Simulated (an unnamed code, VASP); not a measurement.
C: VASP beside the unnamed code

The input INCAR:

```
  PREC = Accurate
  ENCUT = 1000
  EDIFF = 1E-8
  ISMEAR = -1
  SIGMA = 0.08
  LREAL = F
  LASPH = T
  NELM = 120
  ALGO = Normal
  ISIF = 2
  LWAVE = F
  LCHARG = F
  LEFG = T
  NBANDS = 11
  GGA_COMPAT = F
```

File KPOINTS:

```
Automatic mesh
0
Gamma
  20 20 20
```

The input POSCAR:

```
C
1.0
    0.0000000000      1.7834000000      1.7655660000
    1.7834000000      0.0000000000      1.7655660000
    1.7834000000      1.7834000000      0.0000000000
C
2
Direct
    0.5000000000      0.5000000000      0.5000000000
    0.7500000000      0.7500000000      0.7500000000
```

Input for the unnamed code:

```yaml
crystal:
  lattice:
    - [0.0, 1.7834, 1.765566]
    - [1.7834, 0.0, 1.765566]
    - [1.7834, 1.7834, 0.0]
  atoms:
    - { symbol: C, position: [0.5, 0.5, 0.5] }
    - { symbol: C, position: [0.75, 0.75, 0.75] }
kpoints:
  mp_grid: { grid: [20, 20, 20] }
scf:
  occupations: { method: fermi_dirac, width: 0.08 }
hamiltonian:
  xc: lda
  pseudopotentials: { kind: paw }
output:
  forces: true
  stress: true
  eigenvalues: true
  efg: { contact_densities: true }
```

Change from the starting cell: zz strain of -1 %, PAW files.

Alike in both runs: task electric field gradients; functional LDA; k mesh 20 × 20 × 20; occupations fermi-dirac, width 0.08 eV; no spin polarisation.

|  | VASP | unnamed code |
| --- | --- | --- |
| version | VASP 6.6.1 | unnamed code |
| potentials or method | VASP PAW LDA potentials, release 64 (C_h) | PAW with the unnamed code's default frozen-core files, scalar-relativistic |
| plane-wave cutoff (eV) | 1000 | 420 |
| valence electrons in the cell | 8 | 8 |

```csv
,VASP,unnamed code,unnamed code less VASP
gap on the k mesh at the Fermi level (eV),3.87,3.87,+0.003
size of Vzz on the site where it differs most (V/Å²),0.4,0.5,+0.11
```

LDA's correlation is that of Perdew and Zunger in VASP and of Perdew and Wang (1992) in the unnamed code.

Cost of the runs:

|  | VASP | unnamed code |
| --- | --- | --- |
| wall time | not given | 3.8 s |
| run on | 1 core | 1 thread |
| processor | Intel Xeon 6975P-C (Granite Rapids) | Arm Neoverse V2 |
| launch command | `mpirun -np 1 vasp_std > vasp.out` | `dft run input.yaml --threads 1 --pin off --max-ram 3072MiB --backend cpu --events-out ev --progress --plain --runs-dir out` |

Each time is that of a single run on a host shared with other jobs, which can slow it. A time includes anything else that the run computed. The unnamed code was a development build.
